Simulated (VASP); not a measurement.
# CdTe (F-43m) in VASP: notebook, part 2 of 2

VASP 6.6.1. The steps go on from the part before.

## 3. Single point, r2SCAN, non-collinear spin, zero start, spin-orbit coupling

This run uses another cell than the first one, of 35.29 Å³/atom.

File POSCAR:

```
CdTe
1.0
    0.0000000000      3.2799551162      3.2799551162
    3.2799551162      0.0000000000      3.2799551162
    3.2799551162      3.2799551162      0.0000000000
Cd Te
1 1
Direct
    0.0000000000      0.0000000000      0.0000000000
    0.2500000000      0.2500000000      0.2500000000
```

File INCAR.step1:

```
SYSTEM = CdTe
  ALGO = Normal
  EDIFF = 1E-4
  ENCUT = 520
  GGA = PE
  GGA_COMPAT = .FALSE.
  ISMEAR = -1
  LASPH = .TRUE.
  LCHARG = .FALSE.
  LREAL = .FALSE.
  LSORBIT = .TRUE.
  LWAVE = .TRUE.
  MAGMOM = 0 0 0 0 0 0
  NBANDS = 30
  NELM = 150
  PREC = Accurate
  SIGMA = 0.02
```

File INCAR.step2:

```
SYSTEM = CdTe
  ALGO = Normal
  EDIFF = 1E-6
  ENCUT = 520
  GGA_COMPAT = .FALSE.
  ISIF = 2
  ISMEAR = -1
  ISTART = 1
  LASPH = .TRUE.
  LCHARG = .FALSE.
  LMIXTAU = .TRUE.
  LORBIT = 11
  LORBMOM = .TRUE.
  LREAL = .FALSE.
  LSORBIT = .TRUE.
  LWAVE = .FALSE.
  MAGMOM = 0 0 0 0 0 0
  METAGGA = R2SCAN
  NBANDS = 30
  NELM = 150
  PREC = Accurate
  SIGMA = 0.02
```

File KPOINTS:

```
k-points
0
G
  6 6 6
  0 0 0
```

Potentials or basis: VASP PAW PBE potentials, release 64 (Cd, Te).

Run with:

```
$ cat potpaw_PBE.64/Cd/POTCAR potpaw_PBE.64/Te/POTCAR > POTCAR
$ cp INCAR.step1 INCAR
$ mpirun -np 1 vasp_ncl > vasp.out
$ cp INCAR.step2 INCAR
$ mpirun -np 1 vasp_ncl > vasp.out
```

OUTCAR:

```text
SYSTEM = CdTe
   EDIFF = 1E-6
   ENCUT = 520
   ISIF = 2
   ISMEAR = -1
   ISTART = 1
   LASPH = .TRUE.
   LORBIT = 11
   LREAL = .FALSE.
   LSORBIT = .TRUE.
   METAGGA = R2SCAN
   NELM = 150
   PREC = Accurate

 ion  position               nearest neighbor table
   1  0.000  0.000  0.000-   2 2.84   2 2.84   2 2.84   2 2.84
   2  0.250  0.250  0.250-   1 2.84   1 2.84   1 2.84   1 2.84

  LATTYP: Found a face centered cubic cell.
 ALAT       =     6.5599102324

  Lattice vectors:

 A1 = (   0.0000000000,   3.2799551162,   3.2799551162)
 A2 = (   3.2799551162,   0.0000000000,   3.2799551162)
 A3 = (   3.2799551162,   3.2799551162,   0.0000000000)

Analysis of symmetry for initial positions (statically):
=====================================================================
 Subroutine PRICEL returns:
 Original cell was already a primitive cell.

 Routine SETGRP: Setting up the symmetry group for a
 face centered cubic supercell.

 Subroutine GETGRP returns: Found 24 space group operations
 (whereof 24 operations were pure point group operations)
 out of a pool of 48 trial point group operations.

The static configuration has the point symmetry T_d .

Analysis of symmetry for dynamics (positions and initial velocities):
=====================================================================
 Subroutine PRICEL returns:
 Original cell was already a primitive cell.

 Routine SETGRP: Setting up the symmetry group for a
 face centered cubic supercell.

 Subroutine GETGRP returns: Found 24 space group operations
 (whereof 24 operations were pure point group operations)
 out of a pool of 48 trial point group operations.

The dynamic configuration has the point symmetry T_d .

Analysis of structural, dynamic, and magnetic symmetry:
=====================================================================
 Subroutine PRICEL returns:
 Original cell was already a primitive cell.

 Routine SETGRP: Setting up the symmetry group for a
 face centered cubic supercell.

 Subroutine GETGRP returns: Found 24 space group operations
 (whereof 24 operations were pure point group operations)
 out of a pool of 48 trial point group operations.

The overall configuration has the point symmetry T_d .

 Subroutine INISYM returns: Found 24 space group operations
 (whereof 24 operations are pure point group operations),
 and found     1 'primitive' translations

----------------------------------------------------------------------------------------

                                     Primitive cell

  volume of cell :      70.5722

  direct lattice vectors                    reciprocal lattice vectors
     0.000000000  3.279955116  3.279955116    -0.152441110  0.152441110  0.152441110
     3.279955116  0.000000000  3.279955116     0.152441110 -0.152441110  0.152441110
     3.279955116  3.279955116  0.000000000     0.152441110  0.152441110 -0.152441110

  length of vectors
     4.638557009  4.638557009  4.638557009     0.264035748  0.264035748  0.264035748

  position of ions in fractional coordinates (direct lattice)
     0.000000000  0.000000000  0.000000000
     0.250000000  0.250000000  0.250000000

  ion indices of the primitive-cell ions
   primitive index   ion index
[... 860 lines left out ...]
  -------------------------------------------------------------------------------------
  Total        0.0428682      0.0428682      0.0428682      0.0000000      0.0000000      0.0000000
  in kB        0.9732218      0.9732218      0.9732218      0.0000000      0.0000000      0.0000000
  external PRESSURE =       0.9732218 kB  Pullay stress =       0.0000000 kB

 VOLUME and BASIS-vectors are now :
 -----------------------------------------------------------------------------
  energy-cutoff  :      520.00
  volume of cell :       70.57
      direct lattice vectors                 reciprocal lattice vectors
     0.000000000  3.279955116  3.279955116    -0.152441110  0.152441110  0.152441110
     3.279955116  0.000000000  3.279955116     0.152441110 -0.152441110  0.152441110
     3.279955116  3.279955116  0.000000000     0.152441110  0.152441110 -0.152441110

 POSITION                                       TOTAL-FORCE (eV/Angst)
 -----------------------------------------------------------------------------------
      0.00000      0.00000      0.00000        -0.000000     -0.000000     -0.000000
      1.63998      1.63998      1.63998         0.000000      0.000000      0.000000
 -----------------------------------------------------------------------------------
    total drift:                                0.000000      0.000000      0.000000

  FREE ENERGIE OF THE ION-ELECTRON SYSTEM (eV)
  ---------------------------------------------------
  free  energy   TOTEN  =       -46.7593184461 eV

  energy  without entropy=      -46.7593184461  energy(sigma->0) =      -46.75931845

 orbital moment (x)

 # of ion     p       d       tot
 ----------------------------------------
  1         0.000   0.000   0.000
  2        -0.000  -0.000  -0.000
 ----------------------------------------
            0.000   0.000   0.000

 orbital moment (y)

 # of ion     p       d       tot
 ----------------------------------------
  1         0.000  -0.000  -0.000
  2        -0.000   0.000  -0.000
 ----------------------------------------
           -0.000  -0.000  -0.000

 orbital moment (z)

 # of ion     p       d       tot
 ----------------------------------------
  1         0.000  -0.000  -0.000
  2         0.000  -0.000  -0.000
 ----------------------------------------
            0.000  -0.000  -0.000

 Spin-Orbit-Coupling matrix elements

 Ion:    1  E_soc:     -0.0572152
 l=   1
     0.0000000    -0.0027554    -0.0027554
    -0.0027554     0.0000000    -0.0027554
    -0.0027554    -0.0027554     0.0000000
 l=   2
     0.0000000    -0.0013706     0.0000000    -0.0013706    -0.0054098
    -0.0013706     0.0000000    -0.0040574    -0.0013706    -0.0013525
     0.0000000    -0.0040574     0.0000000    -0.0040574     0.0000000
    -0.0013706    -0.0013706    -0.0040574     0.0000000    -0.0013525
    -0.0054098    -0.0013525     0.0000000    -0.0013525     0.0000000
 l=   3
     0.0000000     0.0000000     0.0000000     0.0000000     0.0000000     0.0000000     0.0000000
     0.0000000     0.0000000     0.0000000     0.0000000     0.0000000     0.0000000     0.0000000
     0.0000000     0.0000000     0.0000000     0.0000000     0.0000000     0.0000000     0.0000000
     0.0000000     0.0000000     0.0000000     0.0000000     0.0000000     0.0000000     0.0000000
     0.0000000     0.0000000     0.0000000     0.0000000     0.0000000     0.0000000     0.0000000
     0.0000000     0.0000000     0.0000000     0.0000000     0.0000000     0.0000000     0.0000000
     0.0000000     0.0000000     0.0000000     0.0000000     0.0000000     0.0000000     0.0000000

 Ion:    2  E_soc:     -0.1810481
 l=   1
     0.0000000    -0.0301085    -0.0301085
    -0.0301085     0.0000000    -0.0301085
    -0.0301085    -0.0301085     0.0000000
 l=   2
     0.0000000    -0.0000279     0.0000000    -0.0000279    -0.0000383
    -0.0000279     0.0000000    -0.0000287    -0.0000279    -0.0000096
     0.0000000    -0.0000287     0.0000000    -0.0000287     0.0000000
    -0.0000279    -0.0000279    -0.0000287     0.0000000    -0.0000096
    -0.0000383    -0.0000096     0.0000000    -0.0000096     0.0000000
 l=   3
     0.0000000     0.0000000     0.0000000     0.0000000     0.0000000     0.0000000     0.0000000
     0.0000000     0.0000000     0.0000000     0.0000000     0.0000000     0.0000000     0.0000000
     0.0000000     0.0000000     0.0000000     0.0000000     0.0000000     0.0000000     0.0000000
     0.0000000     0.0000000     0.0000000     0.0000000     0.0000000     0.0000000     0.0000000
     0.0000000     0.0000000     0.0000000     0.0000000     0.0000000     0.0000000     0.0000000
     0.0000000     0.0000000     0.0000000     0.0000000     0.0000000     0.0000000     0.0000000
     0.0000000     0.0000000     0.0000000     0.0000000     0.0000000     0.0000000     0.0000000

 total charge

# of ion       s       p       d       tot
------------------------------------------
    1        0.445   0.294   9.549  10.287
    2        1.352   2.093   0.019   3.464
--------------------------------------------------
tot          1.796   2.387   9.568  13.751

 magnetization (x)

# of ion       s       p       d       tot
------------------------------------------
    1       -0.000   0.000  -0.000   0.000
    2        0.000   0.000   0.000   0.000
--------------------------------------------------
tot         -0.000   0.000  -0.000   0.000

 magnetization (y)

# of ion       s       p       d       tot
------------------------------------------
    1       -0.000   0.000   0.000  -0.000
    2       -0.000   0.000   0.000  -0.000
--------------------------------------------------
tot         -0.000   0.000   0.000  -0.000

 magnetization (z)

# of ion       s       p       d       tot
------------------------------------------
    1        0.000  -0.000   0.000   0.000
    2       -0.000  -0.000   0.000  -0.000
--------------------------------------------------
tot          0.000  -0.000   0.000   0.000
```

Wall time 8.2 min (1 thread of Intel Xeon Platinum 8375C at 2.90GHz (Ice Lake), shared host); peak memory 0.49 GiB.

Results:

| Item | Value |
| --- | --- |
| Free energy | -46.7593 eV |
| Pressure | 0.1 GPa |
| Net moment | 0.00 μB per cell |
| Valence electrons inside the program's atomic spheres | Cd 10.29; Te 3.46 |

Moments on the atoms (μB; x, y, z):
```
Cd  0.00 0.00 0.00
Te  0.00 0.00 0.00
```

Caveat: the PAW data sets were made with another functional, which shifts forces and pressure a little.
